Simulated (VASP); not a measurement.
# Be3PdCl3 (Pm-3m) in VASP: a series of runs

The runs below take Be3PdCl3 through single point, with PBE.

Program: VASP 6.6.1. These are calculated values, not measurements. Logs are shortened: lines on timing, memory, paths and dates and some standing lists are left out, and cuts for length are marked.

### Step 1. The cell of the first run

Symmetry: Pm-3m, No. 221, cubic system. The conventional cell has a = 4.755 Å, b = 4.755 Å, c = 4.755 Å, α = 90.00°, β = 90.00°, γ = 90.00°. Within 3.1 Å of Be (site symmetry 4/mmm) lie 2 Pd at 2.38 Å and 4 Cl at 2.38 Å. Within 3.1 Å of Pd (site symmetry m-3m) lie 6 Be at 2.38 Å. Cl (site symmetry 4/mmm) has 4 Be at 2.38 Å within 3.1 Å.

### Step 2. Single point, PBE

INCAR

```
SYSTEM = Be3PdCl3
PREC     = Accurate       ! precision mode
ENCUT    = 600            ! plane-wave cutoff, eV
EDIFF    = 1E-6           ! SCF threshold, eV
ISMEAR   = 0              ! smearing method
SIGMA    = 0.1            ! smearing width, eV
LREAL    = .False.        ! projectors in reciprocal space
LASPH    = .True.         ! aspherical terms in the spheres
NELM     = 120            ! most SCF steps
ALGO     = Normal         ! electronic algorithm
ISIF     = 2              ! what is computed and relaxed
LWAVE    = .False.        ! write WAVECAR
LCHARG   = .False.        ! write CHGCAR
GGA      = PE             ! functional
NBANDS   = 28             ! bands
GGA_COMPAT= .False.
```

KPOINTS

```
regular mesh
0
Gamma
  8 8 8
  0 0 0
```

POSCAR

```
Be3PdCl3
1.0
    4.7551760459      0.0000000000      0.0000000000
    0.0000000000      4.7551760459      0.0000000000
    0.0000000000      0.0000000000      4.7551760459
Be Pd Cl
3 1 3
Direct
    0.5000000000      0.0000000000      0.0000000000
    0.0000000000      0.5000000000      0.0000000000
    0.0000000000      0.0000000000      0.5000000000
    0.0000000000      0.0000000000      0.0000000000
    0.0000000000      0.5000000000      0.5000000000
    0.5000000000      0.0000000000      0.5000000000
    0.5000000000      0.5000000000      0.0000000000
```

Potentials or basis: VASP PAW PBE potentials, release 64 (Be, Pd, Cl).

Launch:

```console
$ cat potpaw_PBE.64/Be/POTCAR potpaw_PBE.64/Pd/POTCAR potpaw_PBE.64/Cl/POTCAR > POTCAR
$ mpirun -np 1 vasp_std > vasp.out
```

OUTCAR:

```text
SYSTEM = Be3PdCl3
   PREC = Accurate
   ENCUT = 600
   EDIFF = 1E-6
   ISMEAR = 0
   LREAL = .False.
   LASPH = .True.
   NELM = 120
   ISIF = 2
   GGA = PE

 ion  position               nearest neighbor table
   1  0.500  0.000  0.000-   4 2.38   6 2.38   7 2.38   6 2.38   7 2.38   4 2.38
   2  0.000  0.500  0.000-   4 2.38   5 2.38   7 2.38   5 2.38   4 2.38   7 2.38
   3  0.000  0.000  0.500-   4 2.38   5 2.38   6 2.38   4 2.38   5 2.38   6 2.38
   4  0.000  0.000  0.000-   1 2.38   2 2.38   3 2.38   3 2.38   2 2.38   1 2.38
   5  0.000  0.500  0.500-   2 2.38   3 2.38   2 2.38   3 2.38
   6  0.500  0.000  0.500-   1 2.38   3 2.38   1 2.38   3 2.38
   7  0.500  0.500  0.000-   1 2.38   2 2.38   1 2.38   2 2.38

  LATTYP: Found a simple cubic cell.
 ALAT       =     4.7551760459

  Lattice vectors:

 A1 = (   4.7551760459,   0.0000000000,   0.0000000000)
 A2 = (   0.0000000000,   4.7551760459,   0.0000000000)
 A3 = (   0.0000000000,   0.0000000000,   4.7551760459)

Analysis of symmetry for initial positions (statically):
=====================================================================
 Subroutine PRICEL returns:
 Original cell was already a primitive cell.

 Routine SETGRP: Setting up the symmetry group for a
 simple cubic supercell.

 Subroutine GETGRP returns: Found 48 space group operations
 (whereof 48 operations were pure point group operations)
 out of a pool of 48 trial point group operations.

The static configuration has the point symmetry O_h .

Analysis of symmetry for dynamics (positions and initial velocities):
=====================================================================
 Subroutine PRICEL returns:
 Original cell was already a primitive cell.

 Routine SETGRP: Setting up the symmetry group for a
 simple cubic supercell.

 Subroutine GETGRP returns: Found 48 space group operations
 (whereof 48 operations were pure point group operations)
 out of a pool of 48 trial point group operations.

The dynamic configuration has the point symmetry O_h .

 Subroutine INISYM returns: Found 48 space group operations
 (whereof 48 operations are pure point group operations),
 and found     1 'primitive' translations

----------------------------------------------------------------------------------------

                                     Primitive cell

  volume of cell :     107.5226

[... 102 lines left out ...]
   IBRION =     -1    ionic relax: 0-MD 1-quasi-New 2-CG
   NFREE  =      0    steps in history (QN), initial steepest desc. (CG)
   ISIF   =      2    stress and relaxation
   ISYM   =      2    0-nonsym 1-usesym 2-fastsym
   POTIM  = 0.5000    time-step for ionic-motion
   TEBEG  =    0.0;   TEEND  =   0.0 temperature during run
   PSTRESS=    0.0 pullay stress
   NELECT =      37.0000    total number of electrons
   NUPDOWN=      -1.0000    fix difference up-down
   EMIN   =  10.00;   EMAX   =-10.00  energy-range for DOS
   EFERMI =   0.00;   METHOD = LEGACY
   ISMEAR =     0;   SIGMA  =   0.10  broadening in eV -4-tet -1-fermi 0-gaus
   EFERMI_NEDOS =   21; number of points for ismear=-14 and -15
   IALGO  =     38    algorithm
   IMIX   =      4    mixing-type and parameters
     AMIX     =   0.40;   BMIX     =  1.00
     AMIX_MAG =   1.60;   BMIX_MAG =  1.00
  volume/ion in A,a.u.               =      15.36       103.66
  Fermi-wavevector in a.u.,A,eV,Ry     =   1.147208  2.167909 17.906437  1.316086
  Thomas-Fermi vector in A             =   2.283889
   LORBIT       =      0    0 simple, 1 ext, 2 COOP (PROOUT), +10 PAW based schemes
   GGA     = PE    functional components
   LHFCALC =     F    Hartree Fock is set to
   AEXX    =    0.0000 exact exchange contribution
   IVDW    =     0    specifies the selected vdW correction
   LEPSILON=     F    determine dielectric tensor
   LRPA    =     F    only Hartree local field effects (RPA)
 non-spin polarized calculation
 Gauss-broadening in eV      SIGMA  =   0.10
  energy-cutoff  :      600.00
  volume of cell :      107.52
 maximum number of plane-waves:      3695
 NGX is ok and might be reduce to    40
   NGX = 19   NGY = 19   NGZ = 19

 number of electron      37.0000000 magnetization

 Free energy of the ion-electron system (eV)
  ---------------------------------------------------
  ext. energy  EPLUGINS =         0.00000000
  ---------------------------------------------------
  free energy    TOTEN  =       -23.30621573 eV

  energy without entropy =      -23.29621742  energy(sigma->0) =      -23.30121657

 E-fermi :   6.1123     XC(G=0): -10.0674

 val. band max:        6.1043763150   @ k =   0.3750   0.2500   0.2500
 cond. band min:       6.1134487537   @ k =   0.2500   0.1250   0.1250
 fundamental gap:      0.0090724388
 Fermi energy:         6.1123004239

 k-point     1 :       0.0000    0.0000    0.0000
  band No.  band energies     occupation
      1     -11.6916      2.00000
      2     -10.4869      2.00000
      3     -10.4869      2.00000
      4      -1.2369      2.00000
      5      -1.2369      2.00000
      6      -1.2369      2.00000
[... 733 lines left out ...]
     27      12.7624      0.00000
     28      12.7890      0.00000

 [... further k-points ...]

------------------------ aborting loop because EDIFF is reached ----------------------------------------

  FORCE on cell =-STRESS in cart. coord.  units (eV):
  Direction    XX          YY          ZZ          XY          YZ          ZX
  --------------------------------------------------------------------------------------
  -------------------------------------------------------------------------------------
  Total        0.0005033      0.0005033      0.0005033      0.0000000      0.0000000     -0.0000000
  in kB        0.0074998      0.0074998      0.0074998      0.0000000      0.0000000     -0.0000000
  external PRESSURE =       0.0074998 kB  Pullay stress =       0.0000000 kB

 VOLUME and BASIS-vectors are now :
 -----------------------------------------------------------------------------
  energy-cutoff  :      600.00
  volume of cell :      107.52
      direct lattice vectors                 reciprocal lattice vectors
     4.755176046  0.000000000  0.000000000     0.210297156  0.000000000  0.000000000
     0.000000000  4.755176046  0.000000000     0.000000000  0.210297156  0.000000000
     0.000000000  0.000000000  4.755176046     0.000000000  0.000000000  0.210297156

 POSITION                                       TOTAL-FORCE (eV/Angst)
 -----------------------------------------------------------------------------------
      2.37759      0.00000      0.00000         0.000000      0.000000      0.000000
      0.00000      2.37759      0.00000         0.000000      0.000000      0.000000
      0.00000      0.00000      2.37759         0.000000      0.000000      0.000000
      0.00000      0.00000      0.00000         0.000000      0.000000      0.000000
      0.00000      2.37759      2.37759         0.000000      0.000000      0.000000
      2.37759      0.00000      2.37759         0.000000      0.000000      0.000000
      2.37759      2.37759      0.00000         0.000000      0.000000      0.000000
 -----------------------------------------------------------------------------------
    total drift:                                0.000000      0.000000     -0.000000

  FREE ENERGIE OF THE ION-ELECTRON SYSTEM (eV)
  ---------------------------------------------------
  free  energy   TOTEN  =       -23.3062157252 eV

  energy  without entropy=      -23.2962174219  energy(sigma->0) =      -23.30121657
```

OSZICAR:

```text
N       E                     dE             d eps       ncg     rms          rms(c)
DAV:   1     0.222245751357E+03    0.22225E+03   -0.17694E+04  1960   0.129E+03
DAV:   2    -0.464084917862E+01   -0.22689E+03   -0.21487E+03  2392   0.253E+02
DAV:   3    -0.230784714634E+02   -0.18438E+02   -0.18203E+02  2560   0.793E+01
DAV:   4    -0.234277980376E+02   -0.34933E+00   -0.34863E+00  2432   0.125E+01
DAV:   5    -0.234357113940E+02   -0.79134E-02   -0.79105E-02  2580   0.188E+00    0.137E+01
DAV:   6    -0.233389261785E+02    0.96785E-01   -0.10251E-01  2324   0.222E+00    0.819E+00
DAV:   7    -0.233095759480E+02    0.29350E-01   -0.11218E-01  2264   0.216E+00    0.946E-01
DAV:   8    -0.233060149031E+02    0.35610E-02   -0.29218E-02  2268   0.134E+00    0.261E-01
DAV:   9    -0.233061255803E+02   -0.11068E-03   -0.10732E-03  2560   0.188E-01    0.115E-01
DAV:  10    -0.233062041413E+02   -0.78561E-04   -0.24983E-04  2292   0.107E-01    0.308E-02
DAV:  11    -0.233062133641E+02   -0.92228E-05   -0.28041E-05  2364   0.413E-02    0.111E-02
DAV:  12    -0.233062160230E+02   -0.26589E-05   -0.44984E-06  2280   0.126E-02    0.293E-03
DAV:  13    -0.233062157252E+02    0.29779E-06   -0.39853E-07  1468   0.388E-03
   1 F= -.23306216E+02 E0= -.23301217E+02  d E =-.999830E-02
```

It took 50 s on 1 thread of Intel Xeon 6975P-C (Granite Rapids), shared host; peak memory 0.31 GiB.

Results:

```yaml
Free_energy: -23.3062 eV
Pressure: 0.0 GPa
Band_gap_on_the_k_mesh: zero (an odd number of electrons rules out a gap without spin polarisation)
```

Caveat: an odd number of electrons without spin polarisation forces a metal; a magnetic or distorted state may lie lower.

(Part 1 of 2 ends here.)
